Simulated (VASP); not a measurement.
Crystal: SnO.

```
CELL_PARAMETERS angstrom
2.68124 -2.68122 0.00000
2.68124 2.68122 0.00000
0.00000 0.00000 9.53928
ATOMIC_POSITIONS crystal
Sn 0.99970 0.00030 0.99873
Sn 0.00030 0.99970 0.49873
Sn 0.50030 0.49970 0.25827
Sn 0.49970 0.50030 0.75827
O 0.00030 0.49970 0.37850
O 0.99970 0.50030 0.87850
O 0.50030 0.99970 0.37850
O 0.49970 0.00030 0.87850
```

Base run:

- Program: VASP 6.6.1
- Functional: r2SCAN
- Potentials or basis: VASP PAW PBE potentials, release 64 (Sn_d, O)
- Cutoff: 520 eV
- k mesh: 6 × 6 × 4
- Occupations: fermi-dirac, width 0.02 eV
- Spin: no spin polarisation

Its results: band gap on the k mesh 0.04 eV; pressure 1.8 GPa; largest force 0.123 eV/Å.

The run is repeated on the same cell with these changes: functional from r2SCAN to PBE; further incar settings from ALGO = Normal; EDIFF = 1e-07; NBANDS = 50 to ALGO = Normal; EDIFF = 1e-06; NBANDS = 50. What comes out?

Band gap on the k mesh zero (bands 40 and 41 overlap by 0.05 eV); pressure 5.7 GPa; largest force 0.587 eV/Å.

Caveats: semilocal functionals underestimate gaps, and a narrow one can read as zero; spin-orbit coupling is left out, which moves the levels of the heavy elements; the PAW data sets were made with another functional, which shifts forces and pressure a little (at least some runs); the cell stands under pressure (at least some runs).

A k mesh can miss the band edges.

Wall times with 8 atoms in the input: PBE single point, 2.5 min; r2SCAN single point, 7.9 min. They ran on one MPI rank of Intel Xeon 6975P-C (Granite Rapids). Launch command: `mpirun -np 1 vasp_std > vasp.out`. This isn't a like-for-like benchmark. The hosts were shared with other jobs, which can slow a run.
